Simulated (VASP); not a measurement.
Set up this calculation in VASP 6.6.1, as the native input.

```yaml
Task: single point
Functional: PBE
Potentials_or_basis: VASP PAW PBE potentials, release 64 (W_sv)
Cutoff: 520 eV
k_mesh: 14 × 14 × 14
Occupations: fermi-dirac, width 0.08 eV
Spin: no spin polarisation
Dipole_correction: no
Further_INCAR_settings: ALGO = Normal; EDIFF = 1e-06; NBANDS = 13
```

The structure of W lies in POSCAR:

```
W
1.0
   -1.6028164030      1.6028164030      1.6028164030
    1.6028164030     -1.6028164030      1.6028164030
    1.6028164030      1.6028164030     -1.6028164030
W
1
Direct
    0.0000000000      0.0000000000      0.0000000000
```

This cell differs from its parent crystal: volume scaled by 1.02.

One way to write it, as run:

INCAR

```
SYSTEM = W
  ALGO = Normal
  EDIFF = 1E-6
  ENCUT = 520
  GGA = PE
  ISIF = 2
  ISMEAR = -1
  LASPH = .True.
  LCHARG = .True.
  LELF = .True.
  LREAL = .False.
  LVHAR = .True.
  LWAVE = .False.
  NBANDS = 13
  NELM = 100
  PREC = Accurate
  SIGMA = 0.08
```

KPOINTS

```
k-points
0
Gamma
  14 14 14
  0 0 0
```

Potentials or basis: VASP PAW PBE potentials, release 64 (W_sv).

The run is started by

```sh
$ cat potpaw_PBE.64/W_sv/POTCAR > POTCAR
$ mpirun -np 1 vasp_std > vasp.out
```

It gave:

```json
{
  "Pressure": "-5.3 GPa",
  "Band gap on the k mesh": "zero (band 7 reaches 15.78 eV, above the bottom of band 8 at 9.72 eV)"
}
```

Caveat: spin-orbit coupling is left out, which moves the levels of the heavy elements.

It took 10 s on 1 thread of Intel(R) Xeon(R) Platinum 8488C (Sapphire Rapids), with other jobs on the host, peak memory 0.15 GiB.
